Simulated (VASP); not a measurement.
# F (P6_3/mmc) in VASP: notebook

F is run at these levels: PBE+D3(BJ), PBE; tasks: single point.

All numbers are computed with VASP 6.6.1; they aren't measurements. Logs are shortened: lines on timing, memory, paths and dates and some standing lists are left out, and cuts for length are marked.

## (1) The cell of the first run

Symmetry: P6_3/mmc, No. 194, hexagonal system. The conventional cell has a = 1.999 Å, b = 1.999 Å, c = 2.760 Å, α = 90.00°, β = 90.00°, γ = 120.00°. Within 2.4 Å of F (site symmetry -6m2) lie 12 F at 1.80 to 2.00 Å.

## (2) Single point, PBE+D3(BJ)

Contents of INCAR:

```
SYSTEM = F
PREC     = Accurate       ! precision mode
ENCUT    = 600            ! plane-wave cutoff, eV
EDIFF    = 1E-6           ! SCF threshold, eV
ISMEAR   = -5             ! smearing method
SIGMA    = 0.1            ! smearing width, eV
LREAL    = .FALSE.        ! projectors in reciprocal space
LASPH    = .TRUE.         ! aspherical terms in the spheres
NELM     = 120            ! most SCF steps
ALGO     = Normal         ! electronic algorithm
ISIF     = 2              ! what is computed and relaxed
LWAVE    = .FALSE.        ! write WAVECAR
LCHARG   = .FALSE.        ! write CHGCAR
GGA      = PE             ! functional
IVDW     = 12             ! dispersion correction
NBANDS   = 14             ! bands
GGA_COMPAT= .FALSE.
```

Contents of KPOINTS:

```
Automatic mesh
0
G
  18 18 10
  0 0 0
```

Contents of POSCAR:

```
F
1.0
    1.9989023011      0.0000000000      0.0000000000
   -0.9994511506      1.7311001724      0.0000000000
    0.0000000000      0.0000000000      2.7597171071
F
2
Direct
    0.3333333333      0.6666666667      0.2500000000
    0.6666666667      0.3333333333      0.7500000000
```

Potentials or basis: VASP PAW PBE potentials, release 64 (F).

Started as:

```bash
$ cat potpaw_PBE.64/F/POTCAR > POTCAR
$ mpirun -np 1 vasp_std > vasp.out
```

OUTCAR:

```text
SYSTEM = F
   PREC = Accurate
   ENCUT = 600
   EDIFF = 1E-6
   ISMEAR = -5
   LREAL = .FALSE.
   LASPH = .TRUE.
   NELM = 120
   ISIF = 2
   GGA = PE
   IVDW = 12
 IVDW          = 12

 ion  position               nearest neighbor table
   1  0.333  0.667  0.250-   2 1.80   2 1.80   2 1.80   2 1.80   2 1.80   2 1.80
   2  0.667  0.333  0.750-   1 1.80   1 1.80   1 1.80   1 1.80   1 1.80   1 1.80

  LATTYP: Found a hexagonal cell.
 ALAT       =     1.9989023011
 C/A-ratio  =     1.3806163040

  Lattice vectors:

 A1 = (   1.9989023011,   0.0000000000,   0.0000000000)
 A2 = (  -0.9994511506,   1.7311001724,   0.0000000000)
 A3 = (   0.0000000000,   0.0000000000,   2.7597171071)

Analysis of symmetry for initial positions (statically):
=====================================================================
 Subroutine PRICEL returns:
 Original cell was already a primitive cell.

 Routine SETGRP: Setting up the symmetry group for a
 hexagonal supercell.

 Subroutine GETGRP returns: Found 24 space group operations
 (whereof 12 operations were pure point group operations)
 out of a pool of 24 trial point group operations.

The static configuration has the point symmetry D_3d.
 The point group associated with its full space group is D_6h.

Analysis of symmetry for dynamics (positions and initial velocities):
=====================================================================
 Subroutine PRICEL returns:
 Original cell was already a primitive cell.

 Routine SETGRP: Setting up the symmetry group for a
 hexagonal supercell.

 Subroutine GETGRP returns: Found 24 space group operations
 (whereof 12 operations were pure point group operations)
 out of a pool of 24 trial point group operations.

The dynamic configuration has the point symmetry D_3d.
 The point group associated with its full space group is D_6h.

 Subroutine INISYM returns: Found 24 space group operations
 (whereof 12 operations are pure point group operations),
 and found     1 'primitive' translations

----------------------------------------------------------------------------------------

                                     Primitive cell

  volume of cell :       9.5494

  direct lattice vectors                    reciprocal lattice vectors
     1.998902301  0.000000000  0.000000000     0.500274575  0.288833661  0.000000000
    -0.999451151  1.731100172  0.000000000     0.000000000  0.577667322  0.000000000
     0.000000000  0.000000000  2.759717107     0.000000000  0.000000000  0.362355981

  length of vectors
     1.998902301  1.998902301  2.759717107     0.577667322  0.577667322  0.362355981

  position of ions in fractional coordinates (direct lattice)
[... 95 lines left out ...]
   EFERMI =   0.00;   METHOD = LEGACY
   ISMEAR =    -5;   SIGMA  =   0.10  broadening in eV -4-tet -1-fermi 0-gaus
   EFERMI_NEDOS =   21; number of points for ismear=-14 and -15
   IALGO  =     38    algorithm
   IMIX   =      4    mixing-type and parameters
     AMIX     =   0.40;   BMIX     =  1.00
     AMIX_MAG =   1.60;   BMIX_MAG =  1.00
  volume/ion in A,a.u.               =       4.77        32.22
  Fermi-wavevector in a.u.,A,eV,Ry     =   1.859765  3.514446 47.058821  3.458726
  Thomas-Fermi vector in A             =   2.907923
   LORBIT       =      0    0 simple, 1 ext, 2 COOP (PROOUT), +10 PAW based schemes
   GGA     = PE    functional components
   LHFCALC =     F    Hartree Fock is set to
   AEXX    =    0.0000 exact exchange contribution
   IVDW    =    12    specifies the selected vdW correction
   LEPSILON=     F    determine dielectric tensor
   LRPA    =     F    only Hartree local field effects (RPA)
 non-spin polarized calculation
 Fermi weights with tetrahedron method with Bloechl corrections
  energy-cutoff  :      600.00
  volume of cell :        9.55
 maximum number of plane-waves:       329
 NGX is ok and might be reduce to    16

 number of electron      13.9999990 magnetization

 Free energy of the ion-electron system (eV)
  ---------------------------------------------------
  ext. energy  EPLUGINS =         0.00000000
  ---------------------------------------------------
  free energy    TOTEN  =         2.80531989 eV

  energy without entropy =        2.80531989  energy(sigma->0) =        2.80531989

 E-fermi :   7.1875     XC(G=0): -14.9629

 val. band max:        7.3844289397   @ k =   0.2222   0.1667   0.5000
 cond. band min:       7.0836985134   @ k =   0.2222   0.1111   0.5000
 fundamental gap:     -0.3007304263
 Fermi energy:         7.1875458111

 k-point     1 :       0.0000    0.0000    0.0000
  band No.  band energies     occupation
      1     -23.4136      2.00000
      2     -13.7245      2.00000
      3      -4.1110      2.00000
      4       5.6052      2.00000
      5       5.6052      2.00000
      6       7.8798      0.00000
      7       7.8798      0.00000
      8       9.5241      0.00000
      9      31.1562      0.00000
     10      31.2289      0.00000
     11      43.3062      0.00000
     12      46.0582      0.00000
     13      46.0582      0.00000
     14      51.7457      0.00000
[... 377 lines left out ...]
      1     -17.7030      2.00000
      2     -14.2682      2.00000
      3      -1.8747      2.00000
      4       0.9672      2.00000
      5       1.7505      2.00000
      6       2.7373      2.00000
      7       5.1319      2.00000
      8       7.0423      1.78886
      9      30.2724      0.00000
     10      33.4197      0.00000
     11      38.2949      0.00000
     12      38.6703      0.00000
     13      47.3051      0.00000
     14      47.4565      0.00000

 [... further k-points ...]

------------------------ aborting loop because EDIFF is reached ----------------------------------------

 Edisp (eV)   -0.20699

 E8    (eV) :    -0.0454

  FORCE on cell =-STRESS in cart. coord.  units (eV):
  Direction    XX          YY          ZZ          XY          YZ          ZX
  --------------------------------------------------------------------------------------
  -------------------------------------------------------------------------------------
  Total      16.43329    16.43329    16.41585    -0.00000    -0.00000     0.00000
  in kB    2757.12669  2757.12669  2754.20077    -0.00000    -0.00000     0.00000
  external pressure =     2756.15 kB  Pullay stress =        0.00 kB

 VOLUME and BASIS-vectors are now :
 -----------------------------------------------------------------------------
  energy-cutoff  :      600.00
  volume of cell :        9.55
      direct lattice vectors                 reciprocal lattice vectors
     1.998902301  0.000000000  0.000000000     0.500274575  0.288833661  0.000000000
    -0.999451151  1.731100172  0.000000000     0.000000000  0.577667322  0.000000000
     0.000000000  0.000000000  2.759717107     0.000000000  0.000000000  0.362355981

 POSITION                                       TOTAL-FORCE (eV/Angst)
 -----------------------------------------------------------------------------------
     -0.00000      1.15407      0.68993         0.000000     -0.000000      0.000000
      0.99945      0.57703      2.06979        -0.000000      0.000000      0.000000
 -----------------------------------------------------------------------------------
    total drift:                               -0.000000      0.000000      0.000000

  FREE ENERGIE OF THE ION-ELECTRON SYSTEM (eV)
  ---------------------------------------------------
  free  energy   TOTEN  =         2.5983327579 eV

  energy  without entropy=        2.5983327579  energy(sigma->0) =        2.59833276
```

stdout:

```text
POSCAR found type information on POSCAR F
 POSCAR found :  1 types and       2 ions
 scaLAPACK will be used
 LDA part: xc-table for (Slater+PW92), standard interpolation
 POSCAR, INCAR and KPOINTS ok, starting setup
 FFT: planning ... GRIDC
 FFT: planning ... GRID_SOFT
 FFT: planning ... GRID
 WAVECAR not read
 entering main loop
 -----------------------------------------------------------------------------
|                                                                             |
|           W    W    AA    RRRRR   N    N  II  N    N   GGGG   !!!           |
|           W    W   A  A   R    R  NN   N  II  NN   N  G    G  !!!           |
|           W    W  A    A  R    R  N N  N  II  N N  N  G       !!!           |
|           W WW W  AAAAAA  RRRRR   N  N N  II  N  N N  G  GGG   !            |
|           WW  WW  A    A  R   R   N   NN  II  N   NN  G    G                |
|           W    W  A    A  R    R  N    N  II  N    N   GGGG   !!!           |
|                                                                             |
|     Tetrahedron method does not include variations of the Fermi             |
|     occupations, so forces and stress will be inaccurate. We suggest        |
|     using a different smearing scheme ISMEAR = 1 or 2 for metals in         |
|     relaxations.                                                            |
|                                                                             |
 -----------------------------------------------------------------------------
```

Run time: 16 s. Hardware: 1 thread of Intel Xeon 8259CL, shared host; peak memory 0.16 GiB.

Results:

| Quantity | Value |
| --- | --- |
| Free energy | 2.5983 eV |
| Pressure | 275.6 GPa |
| Band gap on the k mesh | zero (bands 7 and 8 overlap by 3.59 eV) |
| Dispersion energy per atom | -0.103 eV |

Caveat: three body term missing; the cell stands under pressure; tetrahedron occupations give inexact forces and stress in metals.

## (3) Single point, PBE (10.08 Å³/atom)

This run uses another cell than the first one, of 10.08 Å³/atom.

Contents of INCAR:

```
SYSTEM = F
PREC     = Accurate       ! precision mode
ENCUT    = 520            ! plane-wave cutoff, eV
EDIFF    = 1E-6           ! SCF threshold, eV
ISMEAR   = -1             ! smearing method
SIGMA    = 0.05           ! smearing width, eV
LREAL    = .False.        ! projectors in reciprocal space
LASPH    = .True.         ! aspherical terms in the spheres
NELM     = 80             ! most SCF steps
ALGO     = Normal         ! electronic algorithm
ISIF     = 2              ! what is computed and relaxed
LWAVE    = .False.        ! write WAVECAR
LCHARG   = .False.        ! write CHGCAR
GGA      = PE             ! functional
NBANDS   = 14             ! bands
```

Contents of KPOINTS:

```
regular mesh
0
Gamma
  18 18 10
  0 0 0
```

Contents of POSCAR:

```
F
1.0
    2.8329486913      0.0000000001      0.0000000000
   -1.4164743457      2.4534055342      0.0000000000
    0.0000000000      0.0000000000      2.9005568052
F
2
Direct
    0.3333333333      0.6666666667      0.2500000000
    0.6666666667      0.3333333333      0.7500000000
```

Potentials or basis: VASP PAW PBE potentials, release 64 (F).

Started as:

```bash
$ cat potpaw_PBE.64/F/POTCAR > POTCAR
$ mpirun -np 1 vasp_std > vasp.out
```

Run time: 19 s. Hardware: 1 thread of Intel Xeon Platinum 8488C (Sapphire Rapids), shared host; peak memory 0.16 GiB.

Results (log left out):

| Item | Value |
| --- | --- |
| Free energy | -1.9279 eV |
| Pressure | 2.2 GPa |
| Band gap on the k mesh | zero (bands 7 and 8 overlap by 1.61 eV) |

Levels at points of the mesh, in eV from the Fermi level:
| k point | band 3 | band 4 | band 5 | band 6 | band 7 | band 8 | band 9 | band 10 | band 11 | band 12 |
| --- | --- | --- | --- | --- | --- | --- | --- | --- | --- | --- |
| (0.00, 0.00, 0.00) | -3.47 | -2.01 | -2.01 | -0.20 | -0.20 | 0.49 | 12.84 | 19.82 | 26.99 | 26.99 |
| (0.50, 0.00, 0.00) | -3.44 | -2.88 | -2.11 | -1.18 | -0.85 | 0.23 | 16.72 | 20.12 | 21.84 | 26.51 |
| (0.00, 0.00, 0.50) | -2.11 | -2.11 | -1.06 | -1.06 | -1.06 | -1.06 | 17.09 | 17.09 | 27.62 | 27.62 |
| (0.50, 0.00, 0.50) | -4.40 | -4.40 | -1.39 | -1.39 | 0.13 | 0.13 | 18.90 | 18.90 | 23.46 | 23.46 |

Caveat: the nearest neighbours stand farther apart than a usual bond.

## (4) Single point, PBE

This run uses another cell than the first one, of 10.61 Å³/atom.

Contents of INCAR:

```
SYSTEM = F
PREC = Accurate
ENCUT = 520
EDIFF = 1E-6
ISMEAR = -1
SIGMA = 0.05
LREAL = .False.
LASPH = .True.
NELM = 60
ALGO = Normal
ISIF = 2
LWAVE = .False.
LCHARG = .False.
GGA = PE
NBANDS = 14
```

KPOINTS is that of step 3.

Contents of POSCAR:

```
F
1.0
    2.9006475339      0.0000000000      0.0000000000
   -1.4503237670      2.5120344518      0.0000000000
    0.0000000000      0.0000000000      2.9123614144
F
2
Direct
    0.3333333333      0.6666666667      0.2500000000
    0.6666666667      0.3333333333      0.7500000000
```

Potentials or basis: VASP PAW PBE potentials, release 64 (F).

Started as:

```bash
$ cat potpaw_PBE.64/F/POTCAR > POTCAR
$ mpirun -np 1 vasp_std > vasp.out
```

OUTCAR:

```text
SYSTEM = F
   PREC = Accurate
   ENCUT = 520
   EDIFF = 1E-6
   ISMEAR = -1
   LREAL = .False.
   LASPH = .True.
   NELM = 60
   ISIF = 2
   GGA = PE

 ion  position               nearest neighbor table
   1  0.333  0.667  0.250-
   2  0.667  0.333  0.750-

  LATTYP: Found a hexagonal cell.
 ALAT       =     2.9006475339
 C/A-ratio  =     1.0040383674

  Lattice vectors:

 A1 = (   2.9006475339,   0.0000000000,   0.0000000000)
 A2 = (  -1.4503237670,   2.5120344518,   0.0000000000)
 A3 = (   0.0000000000,   0.0000000000,   2.9123614144)

Analysis of symmetry for initial positions (statically):
=====================================================================
 Subroutine PRICEL returns:
 Original cell was already a primitive cell.

 Routine SETGRP: Setting up the symmetry group for a
 hexagonal supercell.

 Subroutine GETGRP returns: Found 24 space group operations
 (whereof 12 operations were pure point group operations)
 out of a pool of 24 trial point group operations.

The static configuration has the point symmetry D_3d.
 The point group associated with its full space group is D_6h.

[... 175 lines left out ...]
      6      -3.6094      1.96480
      7      -3.6094      1.96480
      8      -2.9739      0.00034
      9       9.0921      0.00000
     10      16.3993      0.00000
     11      22.9739      0.00000
     12      22.9739      0.00000
     13      25.2939      0.00000
     14      26.4328      0.00000
[... 377 lines left out ...]
      1     -24.4380      2.00000
      2     -23.4610      2.00000
      3      -6.8015      2.00000
      4      -5.8712      2.00000
      5      -5.3389      2.00000
      6      -4.5278      2.00000
      7      -4.1803      2.00000
      8      -3.2216      0.04665
      9      12.9088      0.00000
     10      16.4498      0.00000
     11      18.1270      0.00000
     12      22.9598      0.00000
     13      25.3468      0.00000
     14      26.7776      0.00000

 [... further k-points ...]

------------------------ aborting loop because EDIFF is reached ----------------------------------------

  FORCE on cell =-STRESS in cart. coord.  units (eV):
  Direction    XX          YY          ZZ          XY          YZ          ZX
  --------------------------------------------------------------------------------------
  -------------------------------------------------------------------------------------
  Total       -0.0941456     -0.0941456     -0.1002963      0.0000000     -0.0000000      0.0000000
  in kB       -7.1079545     -7.1079545     -7.5723318      0.0000000     -0.0000000      0.0000000
  external PRESSURE =      -7.2627469 kB  Pullay stress =       0.0000000 kB

 VOLUME and BASIS-vectors are now :
 -----------------------------------------------------------------------------
  energy-cutoff  :      520.00
  volume of cell :       21.22
      direct lattice vectors                 reciprocal lattice vectors
     2.900647534  0.000000000  0.000000000     0.344750608  0.199041856  0.000000000
    -1.450323767  2.512034452  0.000000000     0.000000000  0.398083712  0.000000000
     0.000000000  0.000000000  2.912361414     0.000000000  0.000000000  0.343363978

 POSITION                                       TOTAL-FORCE (eV/Angst)
 -----------------------------------------------------------------------------------
     -0.00000      1.67469      0.72809        -0.000000     -0.000000      0.000000
      1.45032      0.83734      2.18427         0.000000      0.000000      0.000000
 -----------------------------------------------------------------------------------
    total drift:                               -0.000000      0.000000     -0.000000

  FREE ENERGIE OF THE ION-ELECTRON SYSTEM (eV)
  ---------------------------------------------------
  free  energy   TOTEN  =        -1.9373031708 eV

  energy  without entropy=       -1.9028553883  energy(sigma->0) =       -1.92007928
```

stdout:

```text
POSCAR found type information on POSCAR F
 POSCAR found :  1 types and       2 ions
 scaLAPACK will be used
 LDA part: xc-table for (Slater+PW92), standard interpolation
 POSCAR, INCAR and KPOINTS ok, starting setup
 FFT: planning ... GRIDC
 FFT: planning ... GRID_SOFT
 FFT: planning ... GRID
 WAVECAR not read
 entering main loop
```

Wall time 20 s (1 thread of Intel Xeon Platinum 8488C (Sapphire Rapids), shared host); peak memory 0.16 GiB.

What came out:

```
Free energy            : -1.9373 eV
Pressure               : -0.7 GPa
Band gap on the k mesh : zero (bands 7 and 8 overlap by 1.52 eV)
```

Levels at points of the mesh, in eV from the Fermi level:
```csv
k point,band 5,band 6,band 7,band 8,band 9,band 10
"(0.00, 0.00, 0.00)",-1.95,-0.20,-0.20,0.43,12.50,19.81
"(0.50, 0.00, 0.00)",-1.92,-1.06,-0.78,0.22,16.38,19.58
"(0.00, 0.00, 0.50)",-1.03,-1.03,-1.03,-1.03,16.79,16.79
"(0.50, 0.00, 0.50)",-1.31,-1.31,0.12,0.12,18.63,18.63
```

Caveat: the nearest neighbours stand farther apart than a usual bond.

## (5) The runs side by side

```tsv
level	cell	cutoff (eV)	smearing	gap on the mesh (eV)	pressure (GPa)
PBE+D3(BJ)	a = 1.999, b = 1.999, c = 2.760 Å, angles 90.0, 90.0, 120.0°, 2 atoms	600	tetrahedron	none	275.6
PBE	a = 2.833, b = 2.833, c = 2.901 Å, angles 90.0, 90.0, 120.0°, 2 atoms	520	fermi-dirac 0.05 eV	none	2.2
PBE	a = 2.901, b = 2.901, c = 2.912 Å, angles 90.0, 90.0, 120.0°, 2 atoms	520	fermi-dirac 0.05 eV	none	-0.7
```

Alike in all rows: task single point; potentials or basis VASP PAW PBE potentials, release 64 (F); no spin polarisation; k mesh 18 × 18 × 10.

Caveats: the nearest neighbours stand farther apart than a usual bond (at least some runs); three body term missing (at least some runs); the cell stands under pressure (at least some runs); tetrahedron occupations give inexact forces and stress in metals (at least some runs).

Absolute energies hang on the potentials; compare differences alone.
